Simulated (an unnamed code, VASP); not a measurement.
# Two plane-wave programs on AlN

```xyz
4
Lattice="3.1100 0.0000 0.0000 -1.5550 2.6933 0.0000 0.0000 0.0000 4.9800" Properties=species:S:1:pos:R:3 pbc="T T T"
Al    0.0000    1.7956    0.0000
Al    1.5550    0.8978    2.4900
N     0.0000    1.7956    1.9024
N     1.5550    0.8978    4.3924
```

Alike in both runs: task relaxation of cell and atoms; functional r2SCAN; k mesh 8 × 8 × 5; no spin polarisation.

|  | VASP | unnamed code |
| --- | --- | --- |
| version | VASP 6.6.1 | unnamed code |
| potentials or method | VASP PAW PBE potentials, release 64 (Al, N) | scalar-relativistic, plane waves, PAW |
| plane-wave cutoff (eV) | 600 | 500 |
| occupations | gaussian, width 0.01 eV | fixed |
| valence electrons in the cell | 16 | 16 |

```csv
,VASP,unnamed code,unnamed code less VASP
"gap on the k mesh at the Fermi level, each at its own relaxed structure (eV)",4.93,4.88,-0.054
relaxed volume (Å³/atom),10.39,10.40,+0.016
relaxed length of the cell vector where the two differ most in proportion (Å),4.976,4.979,+0.0030
```

VASP's potentials were made for PBE, not for r2SCAN.

How long it took:

- unnamed code: 17 s of wall time on 1 thread of an Intel Xeon at 2.3 GHz, started by `dft run input.yaml --threads 1 --pin off --max-ram 4096MiB --backend cpu --events-out ev --progress --plain --runs-dir out`.

Each run was timed once on a shared host, so it is rough. The unnamed code's time covers its whole relaxation, of 6 steps. The unnamed code was a development build. These times show the scale of the cost.
